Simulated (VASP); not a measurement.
# CoSi12N16 (a cell with a defect): single point with PBE

CoSi12N16 (a cell with a defect):

```xyz
29
Lattice="7.6634 0.0000 0.0000 -3.8317 6.6367 0.0000 0.0000 0.0000 5.8523" Properties=species:S:1:pos:R:3 pbc="T T T"
Si   -1.3843    5.4723    2.2128
Si    2.2530    1.5269    0.7629
Si    4.0139    3.9776    0.7656
Si   -0.1793    2.7198    2.2146
Si    1.5830    5.1103    2.2220
Si    5.2799    1.1947    0.7642
Si   -1.3651    5.4880    5.1378
Si    2.2415    1.5044    3.6703
Si    4.0349    3.9628    3.6501
Si   -0.1862    2.7081    5.1389
Si    1.6598    5.0987    5.1747
Si    5.2801    1.1900    3.6616
N    -0.0027    4.4370    2.2241
N     3.8618    2.2244    0.7355
N     4.8321    4.4827    2.2044
N    -1.3619    6.4196    0.7561
N     2.3559    4.5187    0.8063
N     1.3930    1.9337    2.2209
N    -0.9972    2.2593    0.7564
N     5.3091    0.2336    2.2090
N     0.0281    4.4425    5.1451
N     3.8498    2.2211    3.6839
N     4.7664    4.5848    5.1357
N    -1.3447    6.4109    3.6685
N     2.4162    4.6388    3.6663
N     1.3748    1.8864    5.1421
N    -1.0183    2.2836    3.6695
N     5.4291    0.2635    5.1410
Co   -0.2092   -0.2859   -0.8488
```

```
Program             : VASP 6.6.1
Task                : single point
Functional          : PBE
Potentials or basis : VASP PAW PBE potentials, release 64 (Si, N, Co)
Cutoff              : 520 eV
k mesh              : 1 × 1 × 1
Occupations         : fermi-dirac, width 0.01 eV
Spin                : collinear spin, ferromagnetic start
Starting moments    : [0.0, 0.0, 0.0, 0.0, 0.0, 0.0, 0.0, 0.0, 0.0, 0.0, -0.01, 0.0, 0.0, 0.0, 0.0, 0.0, 0.01, 0.0, 0.0, 0.0, 0.0, 0.0, 0.0, 0.0, 0.01, 0.0, 0.0, 0.0, 1.19] μB
Fixed moment        : 1 μB
```

| Property | Result |
| --- | --- |
| Pressure | 2.3 GPa |
| Largest force | 0.369 eV/Å |
| Net moment | 1.00 μB per cell |
| Site moments | Si -0.00, -0.01 (each value once); N +0.00, -0.00, +0.01, +0.03 (each value once); Co +1.08 μB |
| Valence electrons inside the program's atomic spheres | Si 1.63, 1.61, 1.65, 1.62 (each value once); N 3.98, 3.93, 3.95, 3.94, 3.96, 3.91, 3.92 (each value once); Co 8.16 |

Forces on the atoms (eV/Å):
```
Si   0.009 -0.005  0.004
Si   0.005  0.017  0.010
Si  -0.017  0.026 -0.014
Si  -0.004  0.000  0.003
Si   0.008  0.019  0.032
Si  -0.004  0.013 -0.004
Si   0.002 -0.006 -0.003
Si  -0.030 -0.053  0.018
Si   0.042 -0.018 -0.008
Si  -0.005  0.000  0.007
Si  -0.037  0.006  0.103
Si  -0.004 -0.004  0.011
N    0.022 -0.002  0.034
N    0.003  0.009  0.002
N    0.004 -0.002 -0.027
N   -0.027  0.003  0.003
N   -0.052 -0.114  0.067
N    0.006  0.017  0.023
N    0.033 -0.038  0.006
N   -0.001  0.009 -0.002
N    0.014 -0.005  0.020
N   -0.030 -0.004 -0.012
N    0.036 -0.040 -0.004
N    0.025 -0.020 -0.001
N    0.119  0.235  0.079
N   -0.023 -0.035  0.012
N   -0.032  0.031  0.000
N   -0.044  0.016  0.006
Co  -0.020 -0.056 -0.364
```

Stress tensor (GPa, compression positive):
```
-4.32 -0.04 -0.50
-0.04 -4.84 -0.51
-0.50 -0.51 15.93
```

Run time: 3 min on 1 thread of Intel Xeon 8481C, with other jobs on the host, peak memory 0.55 GiB.

Caveat: the k points lie up to 1.07 Å⁻¹ apart, too coarse for converged energies, forces and pressures; the total moment is fixed, so each spin has its own Fermi level and the state may be an excited one.
